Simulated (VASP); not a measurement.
Input of a VASP 6.6.1 run:

Contents of INCAR:

```
PREC     = Accurate       # precision mode
ENCUT    = 500            # plane-wave cutoff, eV
EDIFF    = 1E-6           # SCF threshold, eV
ISMEAR   = 0              # smearing method
SIGMA    = 0.02           # smearing width, eV
LREAL    = False          # projectors in reciprocal space
LASPH    = True           # aspherical terms in the spheres
NELM     = 120            # most SCF steps
ALGO     = Normal         # electronic algorithm
ISIF     = 2              # what is computed and relaxed
LWAVE    = False          # write WAVECAR
LCHARG   = True           # write CHGCAR
GGA      = PE             # functional
LELF     = True           # ELF
LVHAR    = True         
NBANDS   = 26             # bands
GGA_COMPAT= False
```

File KPOINTS:

```
Automatic mesh
0
Gamma
  9 9 4
```

POSCAR

```
CdS
1.0
    4.1968170173      0.0000000000      0.0000000000
   -2.0984085086      3.6345501520      0.0000000000
    0.0000000000      0.0000000000      6.8297153115
Cd S
2 2
Direct
    0.6666666667      0.3333333333      0.5002270467
    0.3333333333      0.6666666667      0.0002270467
    0.6666666667      0.3333333333      0.8767729533
    0.3333333333      0.6666666667      0.3767729533
```

Potentials or basis: VASP PAW PBE potentials, release 64 (Cd, S).

The run is started by

```sh
$ cat potpaw_PBE.64/Cd/POTCAR potpaw_PBE.64/S/POTCAR > POTCAR
$ mpirun -np 1 vasp_std > vasp.out
```

What does it give for the pressure?

0.3 GPa.

Predict the band gap on the k mesh.

1.11 eV.

Run time: the PBE single point behind this (4 atoms in its input) took 81 s (wall time) on one MPI rank of Intel Xeon 8259CL. The host was shared with other jobs.
